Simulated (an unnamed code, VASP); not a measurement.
Two plane-wave programs on Al2Ru

File INCAR:

```
PREC     = Accurate       # precision mode
ENCUT    = 520            # plane-wave cutoff, eV
EDIFF    = 1E-6           # SCF threshold, eV
ISMEAR   = 0              # smearing method
SIGMA    = 0.03           # smearing width, eV
LREAL    = F              # projectors in reciprocal space
LASPH    = T              # aspherical terms in the spheres
NELM     = 80             # most SCF steps
ALGO     = Fast           # electronic algorithm
ISIF     = 2              # what is computed and relaxed
LWAVE    = F              # write WAVECAR
LCHARG   = F              # write CHGCAR
NBANDS   = 29             # bands
```

File KPOINTS:

```
Automatic mesh
0
Gamma
  10 10 10
```

POSCAR

```
Al2Ru
1.0
    0.0000000000      4.0650255745      4.4689892212
    2.2549679301      0.0000000000      4.4689892212
    2.2549679301      4.0650255745      0.0000000000
Al Ru
4 2
Direct
    0.0788992938      0.4211007062      0.0788992938
    0.4211007062      0.0788992938      0.4211007062
    0.1711007062      0.8288992938      0.1711007062
    0.8288992938      0.1711007062      0.8288992938
    0.7500000000      0.7500000000      0.7500000000
    0.5000000000      0.5000000000      0.5000000000
```

Input for the unnamed code:

```yaml
crystal:
  lattice:
    - [0.0, 4.0650255745, 4.4689892212]
    - [2.2549679301, 0.0, 4.4689892212]
    - [2.2549679301, 4.0650255745, 0.0]
  atoms:
    - { symbol: Al, position: [0.0788992938, 0.4211007062, 0.0788992938] }
    - { symbol: Al, position: [0.4211007062, 0.0788992938, 0.4211007062] }
    - { symbol: Al, position: [0.1711007062, 0.8288992938, 0.1711007062] }
    - { symbol: Al, position: [0.8288992938, 0.1711007062, 0.8288992938] }
    - { symbol: Ru, position: [0.75, 0.75, 0.75] }
    - { symbol: Ru, position: [0.5, 0.5, 0.5] }
basis:
  ecutwfc: 420
kpoints:
  mp_grid: { grid: [10, 10, 10] }
hamiltonian:
  xc: lda
  pseudopotentials: { kind: paw, paw: { folder: soft_1 } }
scf:
  occupations: { method: gaussian, width: 0.03 }
output:
  forces: true
  stress: true
  eigenvalues: true
```

Change from the starting cell: volume 13.655 Å^3 an atom, stretch along a over the lengths across it, relative to the relaxed cell 0.9415.

Alike in both runs: task single point; functional LDA; k mesh 10 × 10 × 10; occupations gaussian, width 0.03 eV; no spin polarisation.

|  | VASP | unnamed code |
| --- | --- | --- |
| version | VASP 6.6.1 | unnamed code |
| potentials or method | VASP PAW LDA potentials, release 64 (Al, Ru_pv) | scalar-relativistic, plane waves, PAW |
| plane-wave cutoff (eV) | 520 | 420 |
| valence electrons in the cell | 40 | 44 |

The unnamed code gave:

```
gap on the k mesh at the Fermi level (eV)                     : none
pressure (GPa)                                                : -2.9
traceless stress, the component that is largest in VASP (GPa) : 11.10
rms of the force components (eV/Å)                            : 0.107
```

Estimate VASP's values.

gap on the k mesh at the Fermi level (eV): none; pressure (GPa): -2.5; traceless stress, the component that is largest in VASP (GPa): 11.13; rms of the force components (eV/Å): 0.109.

The unnamed code warns that its potentials were made for another functional, while VASP's fit it. LDA's correlation is that of Perdew and Zunger in VASP and of Perdew and Wang (1992) in the unnamed code. Atom by atom the forces differ by 0.001 eV/Å (rms over components). A gap of «none» marks a metal or a gap that the smearing closes. VASP's potentials hold 40 valence electrons a cell and the unnamed code's 44, so a difference there can come from the potentials and not from the codes.

Run times:

- unnamed code: 13 s of wall time on 4 threads of an Arm Neoverse N1, started by `dft run input.yaml --threads 4 --pin off --max-ram 8192MiB --backend cpu --events-out ev --progress --plain --runs-dir out`.

Each time is that of a single run on a host shared with other jobs, which can slow it. A time includes anything else that the run computed. The unnamed code was a development build.
